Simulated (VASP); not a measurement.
# ZrC (Fm-3m) in VASP: notebook, part 2 of 2

VASP 6.6.1.

### 5 Relaxation of cell and atoms, r2SCAN

This run uses another cell than the first one, of 13.23 Å³/atom.

POSCAR

```
ZrC
1.0
    0.0000000000      2.3650000000      2.3650000000
    2.3650000000      0.0000000000      2.3650000000
    2.3650000000      2.3650000000      0.0000000000
Zr C
1 1
Direct
    0.5000000000      0.5000000000      0.5000000000
    0.0000000000      0.0000000000      0.0000000000
```

INCAR.step1

```
SYSTEM = ZrC
ALGO     = Normal         ! electronic algorithm
EDIFF    = 1E-4           ! SCF threshold, eV
ENCUT    = 600            ! plane-wave cutoff, eV
GGA      = PE             ! functional
ISMEAR   = -4             ! smearing method
LASPH    = .TRUE.         ! aspherical terms in the spheres
LCHARG   = .FALSE.        ! write CHGCAR
LREAL    = .FALSE.        ! projectors in reciprocal space
LWAVE    = .TRUE.         ! write WAVECAR
NELM     = 80             ! most SCF steps
PREC     = Accurate       ! precision mode
SIGMA    = 0.1            ! smearing width, eV
```

INCAR.step2

```
SYSTEM = ZrC
ALGO     = Normal         ! electronic algorithm
EDIFF    = 1E-6           ! SCF threshold, eV
EDIFFG   = -0.002         ! ionic threshold
ENCUT    = 600            ! plane-wave cutoff, eV
IBRION   = 2              ! ionic algorithm
ISIF     = 3              ! what is computed and relaxed
ISMEAR   = -4             ! smearing method
ISTART   = 1            
LASPH    = .TRUE.         ! aspherical terms in the spheres
LCHARG   = .FALSE.        ! write CHGCAR
LMIXTAU  = .TRUE.       
LREAL    = .FALSE.        ! projectors in reciprocal space
LWAVE    = .FALSE.        ! write WAVECAR
METAGGA  = R2SCAN         ! meta-GGA
NELM     = 80             ! most SCF steps
NSW      = 100            ! ionic steps
PREC     = Accurate       ! precision mode
SIGMA    = 0.1            ! smearing width, eV
```

KPOINTS

```
k-points
0
G
  14 14 14
  0 0 0
```

Started as:

```sh
cat potpaw_PBE.64/Zr_sv/POTCAR potpaw_PBE.64/C/POTCAR > POTCAR
cp INCAR.step1 INCAR
mpirun -np 1 vasp_std > vasp.out
cp INCAR.step2 INCAR
mpirun -np 1 vasp_std > vasp.out
```

Run time: 4.3 min. Hardware: 1 thread of AMD EPYC 9R45 (Zen 5), shared host; peak memory 0.18 GiB.

It converged, with:

```
Free energy                           : -34.7184 eV
Relaxed volume                        : 13.08 Å³/atom
Relaxed cell                          : a = 3.332 Å, b = 3.332 Å, c = 3.332 Å, α = 60.00°, β = 60.00°, γ = 60.00°
Space group after relaxing (to 0.1 Å) : Fm-3m (No. 225)
Energy gained by relaxing             : 1.2 meV/atom
Ionic steps                           : 3
Pressure after relaxing               : 0.0 GPa
Band gap on the k mesh                : zero (bands 8 and 9 overlap by 1.31 eV)
```

Step by step:
| step | energy change (eV) | largest force (eV/Å) | pressure (GPa) | volume (Å³) |
| --- | --- | --- | --- | --- |
| 1 | 0.0000 | 0.0000 | -2.53 | 26.46 |
| 2 | 0.0045 | 0.0000 | 4.56 | 25.66 |
| 3 | -0.0024 | 0.0000 | -0.01 | 26.16 |

Final structure:
```
Zr C
1.0
     0.00000    2.35617    2.35617
     2.35617    0.00000    2.35617
     2.35617    2.35617    0.00000
Zr C
1 1
Direct
  0.50000 0.50000 0.50000
  0.00000 0.00000 0.00000
```

Levels at points of the mesh, in eV from the Fermi level:
```csv
k point,band 4,band 5,band 6,band 7,band 8,band 9,band 10,band 11,band 12
"(0.00, 0.00, 0.00)",-26.91,-12.06,0.87,0.87,0.87,1.26,1.26,1.26,2.89
"(0.50, 0.00, 0.00)",-26.99,-8.99,-5.49,-3.13,-3.13,4.72,4.72,5.62,6.89
"(0.50, 0.50, 0.00)",-27.20,-10.92,-2.27,-1.66,-0.05,-0.05,4.53,5.88,5.88
```

Caveat: the PAW data sets were made with another functional, which shifts forces and pressure a little; tetrahedron occupations give inexact forces and stress in metals.

### 6 Single point, r2SCAN

POSCAR

```
ZrC
1.0
    0.0000000000      2.3558979967      2.3558979967
    2.3558979967      0.0000000000      2.3558979967
    2.3558979967      2.3558979967      0.0000000000
Zr C
1 1
Direct
    0.5000000000      0.5000000000      0.5000000000
    0.0000000000      0.0000000000      0.0000000000
```

INCAR.step1

```
PREC     = Accurate       # precision mode
ENCUT    = 660            # plane-wave cutoff, eV
ISMEAR   = -1             # smearing method
SIGMA    = 0.1            # smearing width, eV
LREAL    = False          # projectors in reciprocal space
LASPH    = True           # aspherical terms in the spheres
NELM     = 120            # most SCF steps
NBANDS   = 15             # bands
GGA      = PE             # functional
ALGO     = Normal         # electronic algorithm
EDIFF    = 1E-5           # SCF threshold, eV
LWAVE    = True           # write WAVECAR
LCHARG   = False          # write CHGCAR
GGA_COMPAT= False
```

INCAR.step2

```
PREC     = Accurate       # precision mode
ENCUT    = 660            # plane-wave cutoff, eV
EDIFF    = 1E-6           # SCF threshold, eV
ISMEAR   = -1             # smearing method
SIGMA    = 0.1            # smearing width, eV
LREAL    = False          # projectors in reciprocal space
LASPH    = True           # aspherical terms in the spheres
NELM     = 120            # most SCF steps
ALGO     = Normal         # electronic algorithm
ISIF     = 2              # what is computed and relaxed
LWAVE    = False          # write WAVECAR
LCHARG   = True           # write CHGCAR
METAGGA  = R2SCAN         # meta-GGA
LMIXTAU  = True         
LELF     = True           # ELF
LVHAR    = True         
NBANDS   = 15             # bands
ISTART   = 1            
GGA_COMPAT= False
```

KPOINTS

```
Automatic mesh
0
Gamma
  14 14 14
```

Potentials or basis: VASP PAW PBE potentials, release 64 (Zr_sv, C).

Started as:

```sh
cat potpaw_PBE.64/Zr_sv/POTCAR potpaw_PBE.64/C/POTCAR > POTCAR
cp INCAR.step1 INCAR
mpirun -np 1 vasp_std > vasp.out
cp INCAR.step2 INCAR
mpirun -np 1 vasp_std > vasp.out
```

Run time: 3.6 min. Hardware: 1 thread of Intel Xeon (Emerald Rapids), shared host; peak memory 0.2 GiB.

Results (log left out):

```yaml
Free_energy: -34.7298 eV
Pressure: 0.1 GPa
Band_gap_on_the_k_mesh: zero (bands 8 and 9 overlap by 1.31 eV)
```

Levels at points of the mesh, in eV from the Fermi level:
```
           k point  band 6  band 7  band 8  band 9  band 10  band 11
(0.00, 0.00, 0.00)    0.91    0.91    0.91    1.30     1.30     1.30
(0.50, 0.00, 0.00)   -5.46   -3.10   -3.10    4.76     4.76     5.66
(0.50, 0.50, 0.00)   -2.23   -1.62   -0.02   -0.02     4.57     5.92
```

Caveat: the PAW data sets were made with another functional, which shifts forces and pressure a little.

### 7 Overview

| task | cell | cutoff (eV) | smearing | gap on the mesh (eV) | pressure (GPa) | relaxed volume (Å³/atom) |
| --- | --- | --- | --- | --- | --- | --- |
| single point | a = 3.332 Å, angles 60.0°, 2 atoms | 520 | fermi-dirac 0.1 eV | none | 0.2 | - |
| single point | a = 3.329 Å, angles 60.0°, 2 atoms | 520 | tetrahedron | none | 0.8 | - |
| relaxation of cell and atoms | relaxed from a = 3.345 Å, angles 60.0°, 2 atoms | 600 | fermi-dirac 0.1 eV | none | 0.0 | 13.08 |
| relaxation of cell and atoms | relaxed from a = 3.345 Å, angles 60.0°, 2 atoms | 600 | tetrahedron | none | 0.0 | 13.08 |
| single point | a = 3.332 Å, angles 60.0°, 2 atoms | 660 | fermi-dirac 0.1 eV | none | 0.1 | - |

Alike in all rows: level r2SCAN; potentials or basis VASP PAW PBE potentials, release 64 (Zr_sv, C); no spin polarisation; k mesh 14 × 14 × 14.

Caveats: the PAW data sets were made with another functional, which shifts forces and pressure a little; tetrahedron occupations give inexact forces and stress in metals (at least some runs).

Absolute energies hang on the potentials; compare differences alone.
